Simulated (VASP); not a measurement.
**InSb: single point with PBE+D3(BJ)**

System: InSb, a slab with vacuum.

```
In Sb
1.0
     4.64532    0.00000    0.00000
    -2.32266    4.02297    0.00000
     0.00000    0.00000   19.04912
In Sb
2 2
Cartesian
  0.0000 2.6820 5.3513
  0.0000 5.3640 8.9720
  2.3227 1.3410 4.5000
  2.3227 4.0230 8.1200
```

This cell differs from its parent crystal: layers slid over each other, then relaxed in part.

* Program: VASP 6.6.1
* Task: single point
* Functional: PBE
* Dispersion: D3(BJ)
* Potentials or basis: VASP PAW PBE potentials, release 64 (In_d, Sb)
* Cutoff: 400 eV
* k mesh: 6 × 6 × 1
* Occupations: gaussian, width 0.05 eV
* Spin: no spin polarisation

| Quantity | Value |
| --- | --- |
| Largest force | 0.006 eV/Å |
| Band gap on the k mesh | 0.38 eV (least direct gap 0.61 eV) |
| Dispersion energy per atom | -0.228 eV |

Forces on the atoms (eV/Å):
```
In   0.000  0.000  0.001
In   0.000  0.000  0.006
Sb   0.000  0.000 -0.001
Sb   0.000  0.000 -0.006
```

Levels at points of the mesh, in eV from the valence-band top:
| k point | band 16 | band 17 | band 18 | band 19 | band 20 | band 21 |
| --- | --- | --- | --- | --- | --- | --- |
| (0.00, 0.00, 0.00) | -0.36 | 0.00 | 0.00 | 0.61 | 0.94 | 2.42 |
| (0.50, 0.00, 0.00) | -1.46 | -0.96 | -0.42 | 0.38 | 1.37 | 2.21 |

Wall time 2.3 min on 1 thread of Intel(R) Xeon(R) Processor (Emerald Rapids), with other jobs on the host, peak memory 0.34 GiB.

Caveat: the cell differs from its parent crystal (layers slid over each other, then relaxed in part); semilocal functionals underestimate gaps, and a narrow one can read as zero; spin-orbit coupling is left out, which moves the levels of the heavy elements.
